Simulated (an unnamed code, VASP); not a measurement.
**Two plane-wave programs on Mg2CdO3**

```
CELL_PARAMETERS angstrom
3.11810 0.00000 0.00000
-1.55905 2.70035 0.00000
0.00000 0.00000 7.78630
ATOMIC_POSITIONS crystal
Mg 0.66667 0.33333 0.84374
Mg 0.33333 0.66667 0.15626
Cd 0.00000 0.00000 0.50000
O 0.33333 0.66667 0.69497
O 0.66667 0.33333 0.30503
O 0.00000 0.00000 0.00000
```

Alike in both runs: functional PBE; k mesh 12 × 12 × 4; occupations gaussian, width 0.02 eV; no spin polarisation.

The unnamed code relaxed the structure, and its values are those at the end. VASP's run is a single point on that final structure, the one shown.

|  | VASP | unnamed code |
| --- | --- | --- |
| version | VASP 6.6.1 | unnamed code |
| potentials or method | VASP PAW PBE potentials, release 64 (Mg, Cd, O) | scalar-relativistic, plane waves, PAW |
| plane-wave cutoff (eV) | 520 | 420 |
| valence electrons in the cell | 34 | 58 |

```tsv
	VASP	unnamed code	unnamed code less VASP
gap on the k mesh at the Fermi level (eV)	1.93	1.95	+0.018
least direct gap on the mesh (eV)	2.07	2.09	+0.017
pressure (GPa)	0.2	0.0	-0.17
rms of the force components (eV/Å)	0.039	0.001	-0.0381
```

VASP's potentials hold 34 valence electrons a cell and the unnamed code's 58, so a difference there can come from the potentials and not from the codes.

How long it took:

|  | unnamed code | VASP |
| --- | --- | --- |
| wall time | 34 s | not given |
| run on | 1 thread | 1 core |
| processor | Arm Neoverse N1 | Intel Xeon Platinum 8488C (Sapphire Rapids) |
| launch command | `dft run input.yaml --threads 1 --pin off --max-ram 2560MiB --backend cpu --events-out ev --progress --plain --runs-dir out` | `mpirun -np 1 vasp_std > vasp.out` |

Each time is that of a single run on a host shared with other jobs, which can slow it. The unnamed code's time covers its whole relaxation, of 2 steps. The unnamed code was a development build.
